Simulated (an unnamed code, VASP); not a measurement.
## Cs4I in VASP and in the unnamed code

```
Cs I
1.0
     7.83398    0.00000    0.00000
     0.00000    7.83398    0.00000
     0.00000    0.00000    7.83398
Cs I
4 1
Direct
  0.50000 0.50000 0.50000
  0.50000 0.00000 0.00000
  0.00000 0.50000 0.00000
  0.00000 0.00000 0.50000
  0.00000 0.00000 0.00000
```

Alike in both runs: functional PBE; k mesh 6 × 6 × 6; occupations gaussian, width 0.1 eV; no spin polarisation.

The unnamed code relaxed the structure, and its values are those at the end. VASP's run is a single point on that final structure, the one shown.

|  | VASP | unnamed code |
| --- | --- | --- |
| version | VASP 6.6.1 | unnamed code |
| potentials or method | VASP PAW PBE potentials, release 64 (Cs_sv, I) | scalar-relativistic, plane waves, PAW |
| plane-wave cutoff (eV) | 520 | 420 |
| valence electrons in the cell | 43 | 53 |

|  | VASP | unnamed code | unnamed code less VASP |
| --- | --- | --- | --- |
| gap on the k mesh at the Fermi level (eV) | none | none | - |
| pressure (GPa) | 0.0 | 0.0 | 0.00 |

A gap of «none» marks a metal or a gap that the smearing closes. VASP's potentials hold 43 valence electrons a cell and the unnamed code's 53, so a difference there can come from the potentials and not from the codes.

Neither program's run includes spin-orbit coupling.

How long it took:

|  | VASP | unnamed code |
| --- | --- | --- |
| wall time | not given | 113 s |
| run on | 1 core | 1 thread |
| processor | virtual AMD Turin | Intel Xeon Platinum 8259CL (Skylake/Cascade Lake) |
| launch command | `mpirun -np 1 vasp_std > vasp.out` | `dft run input.yaml --threads 1 --pin off --max-ram 2048MiB --backend cpu --events-out ev --progress --plain --runs-dir out` |

Each time is that of a single run on a shared host, so it is rough. The unnamed code's time covers its whole relaxation, of 4 steps. The unnamed code was a development build.
